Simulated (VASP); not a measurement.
# Ga2PN (I4/mmm) in VASP: notebook

Ga2PN is run at these levels: PBE; tasks: single point, relaxation of cell and atoms.

All numbers are computed with VASP 6.6.1; they aren't measurements. Logs are shortened: lines on timing, memory, paths and dates and some standing lists are left out, and cuts for length are marked.

### 1 The cell of the first run

Symmetry: I4/mmm, No. 139, tetragonal system. The conventional cell has a = 4.121 Å, b = 4.121 Å, c = 7.229 Å, α = 90.00°, β = 90.00°, γ = 90.00°. Within 3.6 Å of Ga (site symmetry -4m2) lie 4 P at 2.74 Å and 4 N at 2.74 Å and 4 Ga at 2.91 Å. P (site symmetry 4/mmm) has 8 Ga at 2.74 Å and 4 N at 2.91 Å within 3.6 Å. N (site symmetry 4/mmm) has 8 Ga at 2.74 Å and 4 P at 2.91 Å within 3.6 Å.

### 2 Single point, PBE

File INCAR:

```
SYSTEM = Ga2PN
PREC = Accurate ; ENCUT = 600
EDIFF = 1E-6 ; ISMEAR = 0
SIGMA = 0.1 ; LREAL = .False.
LASPH = .True. ; NELM = 120
ALGO = Normal ; ISIF = 2
LWAVE = .False. ; LCHARG = .False.
GGA = PE ; NBANDS = 26
GGA_COMPAT = .False.
```

File KPOINTS:

```
Automatic mesh
0
Gamma
  6 6 6
  0 0 0
```

File POSCAR:

```
Ga2PN
1.0
   -2.0604019600      2.0604019600      3.6145140500
    2.0604019600     -2.0604019600      3.6145140500
    2.0604019600      2.0604019600     -3.6145140500
Ga P N
2 1 1
Direct
    0.2500000000      0.7500000000      0.5000000000
    0.7500000000      0.2500000000      0.5000000000
    0.5000000000      0.5000000000      0.0000000000
    0.0000000000      0.0000000000      0.0000000000
```

Potentials or basis: VASP PAW PBE potentials, release 64 (Ga_d, P, N).

Command:

```bash
$ cat potpaw_PBE.64/Ga_d/POTCAR potpaw_PBE.64/P/POTCAR potpaw_PBE.64/N/POTCAR > POTCAR
$ mpirun -np 1 vasp_std > vasp.out
```

OUTCAR:

```text
SYSTEM = Ga2PN
   PREC = Accurate
   ENCUT = 600
   EDIFF = 1E-6
   ISMEAR = 0
   LREAL = .False.
   LASPH = .True.
   NELM = 120
   ISIF = 2
   GGA = PE

 ion  position               nearest neighbor table
   1  0.250  0.750  0.500-   3 2.74   3 2.74   3 2.74   3 2.74   2 2.91   2 2.91   2 2.91   2 2.91

   2  0.750  0.250  0.500-   3 2.74   3 2.74   3 2.74   3 2.74   1 2.91   1 2.91   1 2.91   1 2.91

   3  0.500  0.500  0.000-   1 2.74   2 2.74   1 2.74   2 2.74   1 2.74   2 2.74   1 2.74   2 2.74

   4  0.000  0.000  0.000-

  LATTYP: Found a body centered tetragonal cell.
 ALAT       =     4.1208039200
 C/A-ratio  =     1.7542761656

  Lattice vectors:

 A1 = (  -2.0604019600,   2.0604019600,   3.6145140500)
 A2 = (   2.0604019600,  -2.0604019600,   3.6145140500)
 A3 = (   2.0604019600,   2.0604019600,  -3.6145140500)

Analysis of symmetry for initial positions (statically):
=====================================================================
 Subroutine PRICEL returns:
 Original cell was already a primitive cell.

 Routine SETGRP: Setting up the symmetry group for a
 body centered tetragonal supercell.

 Subroutine GETGRP returns: Found 16 space group operations
 (whereof 16 operations were pure point group operations)
 out of a pool of 16 trial point group operations.

The static configuration has the point symmetry D_4h.

Analysis of symmetry for dynamics (positions and initial velocities):
=====================================================================
 Subroutine PRICEL returns:
 Original cell was already a primitive cell.

 Routine SETGRP: Setting up the symmetry group for a
 body centered tetragonal supercell.

 Subroutine GETGRP returns: Found 16 space group operations
 (whereof 16 operations were pure point group operations)
 out of a pool of 16 trial point group operations.

The dynamic configuration has the point symmetry D_4h.

 Subroutine INISYM returns: Found 16 space group operations
 (whereof 16 operations are pure point group operations),
 and found     1 'primitive' translations

----------------------------------------------------------------------------------------

                                     Primitive cell

  volume of cell :      61.3782

[... 90 lines left out ...]
   ENCUT  =  600.0 eV  44.10 Ry    6.64 a.u.   9.27  9.27  9.27*2*pi/ulx,y,z
   NELM   =    120;   NELMIN=  2; NELMDL= -5     # of ELM steps
   EDIFF  = 0.1E-05   stopping-criterion for ELM
   LREAL  =      F    real-space projection
   EDIFFG = 0.1E-04   stopping-criterion for IOM
   NSW    =      0    number of steps for IOM
   IBRION =     -1    ionic relax: 0-MD 1-quasi-New 2-CG
   NFREE  =      0    steps in history (QN), initial steepest desc. (CG)
   ISIF   =      2    stress and relaxation
   ISYM   =      2    0-nonsym 1-usesym 2-fastsym
   POTIM  = 0.5000    time-step for ionic-motion
   TEBEG  =    0.0;   TEEND  =   0.0 temperature during run
   PSTRESS=    0.0 pullay stress
   NELECT =      36.0000    total number of electrons
   NUPDOWN=      -1.0000    fix difference up-down
   EMIN   =  10.00;   EMAX   =-10.00  energy-range for DOS
   EFERMI =   0.00;   METHOD = LEGACY
   ISMEAR =     0;   SIGMA  =   0.10  broadening in eV -4-tet -1-fermi 0-gaus
   EFERMI_NEDOS =   21; number of points for ismear=-14 and -15
   IALGO  =     38    algorithm
   IMIX   =      4    mixing-type and parameters
     AMIX     =   0.40;   BMIX     =  1.00
     AMIX_MAG =   1.60;   BMIX_MAG =  1.00
  volume/ion in A,a.u.               =      15.34       103.55
  Fermi-wavevector in a.u.,A,eV,Ry     =   1.370370  2.589623 25.550556  1.877913
  Thomas-Fermi vector in A             =   2.496162
   LORBIT       =      0    0 simple, 1 ext, 2 COOP (PROOUT), +10 PAW based schemes
   GGA     = PE    functional components
   LHFCALC =     F    Hartree Fock is set to
   AEXX    =    0.0000 exact exchange contribution
   IVDW    =     0    specifies the selected vdW correction
   LEPSILON=     F    determine dielectric tensor
   LRPA    =     F    only Hartree local field effects (RPA)
 non-spin polarized calculation
 Gauss-broadening in eV      SIGMA  =   0.10
  energy-cutoff  :      600.00
  volume of cell :       61.38
 maximum number of plane-waves:      2069
 NGX is ok and might be reduce to    40
   NGX = 19   NGY = 19   NGZ = 19

 number of electron      36.0000003 magnetization

 Free energy of the ion-electron system (eV)
  ---------------------------------------------------
  ext. energy  EPLUGINS =         0.00000000
  ---------------------------------------------------
  free energy    TOTEN  =       -15.50394995 eV

  energy without entropy =      -15.48689208  energy(sigma->0) =      -15.49542101

 E-fermi :   5.7846     XC(G=0): -11.1785

 val. band max:        5.7467566811   @ k =   0.5000   0.5000   0.5000
 cond. band min:       5.7881379778   @ k =  -0.3333   0.1667   0.0000
 fundamental gap:      0.0413812967
 Fermi energy:         5.7845737549

 k-point     1 :       0.0000    0.0000    0.0000
  band No.  band energies     occupation
      1      -9.0538      2.00000
      2      -8.9988      2.00000
      3      -8.9329      2.00000
      4      -8.9087      2.00000
      5      -8.9087      2.00000
      6      -8.7636      2.00000
[... 685 lines left out ...]
     25      13.3634      0.00000
     26      13.4888      0.00000

 [... further k-points ...]

------------------------ aborting loop because EDIFF is reached ----------------------------------------

  FORCE on cell =-STRESS in cart. coord.  units (eV):
  Direction    XX          YY          ZZ          XY          YZ          ZX
  --------------------------------------------------------------------------------------
  -------------------------------------------------------------------------------------
  Total       -1.1142537     -1.1142537     -4.3865118      0.0000000      0.0000000      0.0000000
  in kB      -29.0857894    -29.0857894   -114.5027890      0.0000000      0.0000000      0.0000000
  external PRESSURE =     -57.5581226 kB  Pullay stress =       0.0000000 kB

 VOLUME and BASIS-vectors are now :
 -----------------------------------------------------------------------------
  energy-cutoff  :      600.00
  volume of cell :       61.38
      direct lattice vectors                 reciprocal lattice vectors
    -2.060401960  2.060401960  3.614514050     0.000000000  0.242671095  0.138331182
     2.060401960 -2.060401960  3.614514050     0.242671095  0.000000000  0.138331182
     2.060401960  2.060401960 -3.614514050     0.242671095  0.242671095  0.000000000

 POSITION                                       TOTAL-FORCE (eV/Angst)
 -----------------------------------------------------------------------------------
      2.06040      0.00000      1.80726         0.000000     -0.000000      0.000000
      0.00000      2.06040      1.80726        -0.000000      0.000000      0.000000
      0.00000      0.00000      3.61451        -0.000000     -0.000000     -0.000000
      0.00000      0.00000      0.00000        -0.000000     -0.000000     -0.000000
 -----------------------------------------------------------------------------------
    total drift:                                0.000000     -0.000000     -0.000000

  FREE ENERGIE OF THE ION-ELECTRON SYSTEM (eV)
  ---------------------------------------------------
  free  energy   TOTEN  =       -15.5039499512 eV

  energy  without entropy=      -15.4868920781  energy(sigma->0) =      -15.49542101
```

OSZICAR:

```text
N       E                     dE             d eps       ncg     rms          rms(c)
DAV:   1     0.247165403561E+03    0.24717E+03   -0.18668E+04  1634   0.248E+03
DAV:   2     0.141851168381E+02   -0.23298E+03   -0.22438E+03  1640   0.481E+02
DAV:   3    -0.155574334238E+02   -0.29743E+02   -0.28796E+02  1898   0.126E+02
DAV:   4    -0.168659618879E+02   -0.13085E+01   -0.12868E+01  1806   0.253E+01
DAV:   5    -0.169016217216E+02   -0.35660E-01   -0.35582E-01  1976   0.407E+00    0.823E+00
DAV:   6    -0.177824353018E+02   -0.88081E+00   -0.27807E+01  2588   0.305E+01    0.104E+01
DAV:   7    -0.154965894868E+02    0.22858E+01   -0.94328E+00  1914   0.985E+00    0.267E+00
DAV:   8    -0.155179275086E+02   -0.21338E-01   -0.96908E-01  1672   0.412E+00    0.104E+00
DAV:   9    -0.155047141927E+02    0.13213E-01   -0.94664E-02  2236   0.155E+00    0.422E-01
DAV:  10    -0.155042613751E+02    0.45282E-03   -0.13795E-02  1812   0.624E-01    0.184E-01
DAV:  11    -0.155039400726E+02    0.32130E-03   -0.26083E-03  1926   0.240E-01    0.636E-02
DAV:  12    -0.155039482468E+02   -0.81743E-05   -0.21273E-04  1666   0.790E-02    0.783E-03
DAV:  13    -0.155039493935E+02   -0.11466E-05   -0.13172E-05  2026   0.238E-02    0.532E-03
DAV:  14    -0.155039499512E+02   -0.55775E-06   -0.10768E-06  1008   0.552E-03
   1 F= -.15503950E+02 E0= -.15495421E+02  d E =-.170579E-01
```

stdout:

```text
POSCAR found type information on POSCAR GaP N
 POSCAR found :  3 types and       4 ions
 scaLAPACK will be used
 LDA part: xc-table for (Slater+PW92), standard interpolation
 POSCAR, INCAR and KPOINTS ok, starting setup
 FFT: planning ... GRIDC
 FFT: planning ... GRID_SOFT
 FFT: planning ... GRID
 WAVECAR not read
 entering main loop
```

Wall time 74 s (1 thread of Intel Xeon Platinum 8488C (Sapphire Rapids), shared host); peak memory 0.26 GiB.

Results:

| Property | Result |
| --- | --- |
| Free energy | -15.5039 eV |
| Pressure | -5.8 GPa |
| Band gap on the k mesh | zero (band 18 reaches 6.64 eV, above the bottom of band 19 at 5.44 eV) |

Levels at points of the mesh, in eV from the Fermi level:
```
           k point  band 16  band 17  band 18  band 19  band 20  band 21
(0.00, 0.00, 0.00)    -2.65    -1.63    -0.21     0.07     0.07     0.47
(0.50, 0.00, 0.00)    -2.15    -2.04    -1.90     0.64     2.66     3.43
(0.50, 0.50, 0.00)    -4.42    -0.75     0.77     1.02     1.34     3.27
(0.50, 0.50, 0.50)    -2.24    -0.04     0.86     0.86     4.01     4.25
```

### 3 Relaxation of cell and atoms, PBE

File INCAR:

```
SYSTEM = Ga2PN
  ALGO = Normal
  EDIFF = 1E-7
  EDIFFG = -0.04
  ENCUT = 600
  GGA = PE
  GGA_COMPAT = .FALSE.
  IBRION = 2
  ISIF = 3
  ISMEAR = 0
  LASPH = .TRUE.
  LCHARG = .FALSE.
  LREAL = .FALSE.
  LWAVE = .FALSE.
  NELM = 120
  NELMIN = 4
  NSW = 90
  PREC = Accurate
  SIGMA = 0.1
```

File KPOINTS:

```
k-points
0
G
  6 6 6
  0 0 0
```

POSCAR is that of step 2.

Potentials or basis: VASP PAW PBE potentials, release 64 (Ga_d, P, N).

Command:

```bash
$ cat potpaw_PBE.64/Ga_d/POTCAR potpaw_PBE.64/P/POTCAR potpaw_PBE.64/N/POTCAR > POTCAR
$ mpirun -np 1 vasp_std > vasp.out
```

Wall time 6.1 min (1 thread of Intel Xeon Platinum 8488C (Sapphire Rapids), shared host); peak memory 0.27 GiB.

The run converged. Its results:

```
Free energy                            : -15.8626 eV
Relaxed volume                         : 13.81 Å³/atom
Relaxed cell                           : a = 4.324 Å, b = 4.324 Å, c = 4.324 Å, α = 122.09°, β = 122.09°, γ = 86.42°
Space group after relaxing (to 0.05 Å) : I4/mmm (No. 139)
Energy gained by relaxing              : 89.7 meV/atom
Ionic steps                            : 8
Pressure after relaxing                : 0.0 GPa
```

Stress tensor (GPa, compression positive):
```
 0.09  0.00  0.00
 0.00  0.09  0.00
 0.00  0.00 -0.22
```

Step by step:
```
step  energy change (eV)  largest force (eV/Å)  pressure (GPa)  volume (Å³)
   1              0.0000                0.0000           -5.74        61.38
   2             -0.1988                0.0000           -0.89        56.59
   3             -0.2395                0.0000            2.42        54.37
   4             -0.2423                0.0000            3.98        53.53
   5             -0.3315                0.0000            4.10        53.08
   6             -0.3315                0.0000            4.15        53.05
   7             -0.3550                0.0000           -1.35        56.09
   8             -0.3587                0.0000           -0.01        55.23
```

Final structure:
```
Ga P N
1.0
    -2.09326    2.09326    3.15137
     2.09326   -2.09326    3.15137
     2.09326    2.09326   -3.15137
Ga P N
2 1 1
Cartesian
  2.0933 0.0000 1.5757
  0.0000 2.0933 1.5757
  2.0933 2.0933 0.0000
  0.0000 4.1865 0.0000
```

Levels at points of the mesh, in eV from the Fermi level:
```tsv
k point	band 15	band 16	band 17	band 18	band 19	band 20	band 21	band 22
(0.00, 0.00, 0.00)	-2.41	-1.64	-1.09	-0.48	-0.48	-0.10	-0.10	-0.08
(0.50, 0.00, 0.00)	-3.10	-2.82	-2.74	-2.69	1.03	3.30	3.71	4.06
(0.50, 0.50, 0.00)	-5.58	-4.28	0.03	0.77	0.81	2.51	4.90	5.59
(0.50, 0.50, 0.50)	-5.37	-3.55	0.45	0.58	0.58	3.35	5.23	7.38
```

Caveat: the bands computed are all filled at some k points, so no gap is given.

### 4 Single point, PBE, collinear spin, ferromagnetic start

File INCAR:

```
SYSTEM = Ga2PN
  PREC = Accurate
  ENCUT = 600
  EDIFF = 1E-6
  ISMEAR = 0
  SIGMA = 0.1
  LREAL = .FALSE.
  LASPH = .TRUE.
  NELM = 200
  ALGO = Normal
  ISIF = 2
  LWAVE = .FALSE.
  LCHARG = .TRUE.
  ISPIN = 2
  MAGMOM = 0 0 0 1
  LORBIT = 11
  GGA = PE
  LELF = .TRUE.
  LVHAR = .TRUE.
  NBANDS = 30
  GGA_COMPAT = .FALSE.
```

File KPOINTS:

```
Automatic mesh
0
G
  6 6 6
  0 0 0
```

POSCAR is that of step 3.

Command:

```bash
$ cat potpaw_PBE.64/Ga_d/POTCAR potpaw_PBE.64/P/POTCAR potpaw_PBE.64/N/POTCAR > POTCAR
$ mpirun -np 1 vasp_std > vasp.out
```

Run time: 3.5 min. Hardware: 1 thread of Intel Xeon Platinum 8488C (Sapphire Rapids), shared host; peak memory 0.34 GiB.

It converged, with:

| Item | Value |
| --- | --- |
| Free energy | -15.5041 eV |
| Pressure | -5.6 GPa |
| Net moment | 0.29 μB per cell |
| Site moments | Ga +0.00; P +0.04; N +0.16 μB |
| Valence electrons inside the program's atomic spheres | Ga 11.45; P 2.36; N 3.37 |

Stress tensor (GPa, compression positive):
```
 -2.82   0.00   0.00
  0.00  -2.82   0.00
  0.00   0.00 -11.29
```

Levels at points of the mesh, in eV from the Fermi level:
Spin up:
| k point | band 16 | band 17 | band 18 | band 19 | band 20 | band 21 |
| --- | --- | --- | --- | --- | --- | --- |
| (0.00, 0.00, 0.00) | -2.76 | -1.70 | -0.21 | 0.06 | 0.06 | 0.37 |
| (0.50, 0.00, 0.00) | -2.26 | -2.17 | -1.93 | 0.53 | 2.64 | 3.39 |
| (0.50, 0.50, 0.00) | -4.42 | -0.83 | 0.61 | 0.99 | 1.19 | 3.23 |
| (0.50, 0.50, 0.50) | -2.24 | -0.13 | 0.72 | 0.72 | 3.99 | 4.21 |
Spin down:
```
           k point  band 14  band 15  band 16  band 17  band 18  band 19  band 20  band 21  band 22  band 23
(0.00, 0.00, 0.00)    -2.85    -2.56    -2.56    -1.57    -0.21     0.07     0.07     0.57     0.57     1.46
(0.50, 0.00, 0.00)    -4.67    -2.85    -2.06    -1.91    -1.87     0.74     2.67     3.47     4.61     5.35
(0.50, 0.50, 0.00)    -5.12    -5.02    -4.42    -0.68     0.93     1.03     1.48     3.29     3.77     6.45
(0.50, 0.50, 0.50)    -4.28    -4.28    -2.24     0.05     0.99     0.99     4.03     4.27     5.35     5.35
```

### 5 The runs side by side

```csv
task,spin,cell,gap on the mesh (eV),pressure (GPa)
single point,off,as given,none,-5.8
relaxation of cell and atoms,off,relaxed,-,0.0
single point,"collinear, ferromagnetic start",as given,none,-5.6
```

Alike in all rows: level PBE; potentials or basis VASP PAW PBE potentials, release 64 (Ga_d, P, N); k mesh 6 × 6 × 6; cutoff (eV) 600; smearing gaussian 0.1 eV.

Caveats: the bands computed are all filled at some k points, so no gap is given (some runs).

Total energies depend on the potentials used, so only differences within one code and one set of settings carry meaning.
